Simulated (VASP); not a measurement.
Crystal: Y2CdO4.

```xyz
7
Lattice="3.4385 0.0000 0.0000 -1.7192 2.9778 0.0000 0.0000 0.0000 11.0983" Properties=species:S:1:pos:R:3 pbc="T T T"
Y     1.7192    0.9926    4.3595
Y     0.0000    1.9852    0.8446
Cd    0.0000    0.0000    7.8057
O     0.0000    1.9852    8.2494
O     0.0000    1.9852    2.9974
O     0.0000    0.0000    5.4623
O     0.0000    0.0000   10.9898
```

The cell was generated, and may not be a known phase.

- Program: VASP 6.6.1
- Task: relaxation of cell and atoms
- Functional: PBE
- Potentials or basis: VASP PAW PBE potentials, release 64 (Y_sv, Cd, O)
- Cutoff: 600 eV
- k mesh: 4 × 4 × 1
- Occupations: gaussian, width 0.15 eV
- Spin: no spin polarisation

At the start: pressure 5.3 GPa; volume 16.23 Å³/atom.

Problem. Where does the relaxation end?

Solution. Over 19 steps the energy falls by 339.5 meV/atom and the volume is 16.05 Å³/atom (-1.2 %); space group P3m1 (No. 156, to 0.1 Å) before and after.

The path:
```tsv
step	energy change (eV)	largest force (eV/Å)	pressure (GPa)	volume (Å³)
1	0.0000	2.4985	5.26	113.64
2	-1.1773	1.8345	-3.84	122.34
3	-1.2921	1.3149	-8.32	127.62
4	-1.3039	1.5053	-7.02	125.99
5	-1.7718	1.4340	0.92	115.17
6	-1.7728	1.4791	1.32	114.71
7	-1.9594	1.0430	0.48	113.58
8	-1.9813	1.9731	0.20	111.66
9	-2.0089	1.6458	0.15	112.48
10	-2.1354	1.0419	-0.41	111.96
11	-2.1646	0.8138	-0.49	111.46
12	-2.1671	0.9055	-0.52	111.59
13	-2.2460	0.6765	0.47	110.93
14	-2.3160	0.5246	2.56	109.65
15	-2.3674	0.2505	-0.14	112.31
16	-2.3688	0.1977	-0.63	112.83
17	-2.3749	0.1046	-0.05	112.40
18	-2.3750	0.1060	0.03	112.34
19	-2.3762	0.0632	0.05	112.33
```

Final structure:
```
Y Cd O
1.0
     3.67380    0.00000    0.00000
    -1.83690    3.18160    0.00000
     0.00000    0.00000    9.61017
Y Cd O
2 1 4
Direct
  0.66667 0.33333 0.37505
  0.33333 0.66667 0.02610
  0.00000 0.00000 0.71074
  0.33333 0.66667 0.78754
  0.33333 0.66667 0.26440
  0.00000 0.00000 0.47865
  0.00000 0.00000 0.02551
```

Caveat: the k points lie up to 0.65 Å⁻¹ apart in the final cell; the relaxation stopped at a loose force limit of 0.08 eV/Å, so its end isn't a converged minimum.

Timing: the PBE cell relaxation behind this (7 atoms in its input) needed 14 min on one MPI rank of Intel Xeon 8481C. Launch command: `mpirun -np 1 vasp_std > vasp.out`. The host was shared, so the time is rough.
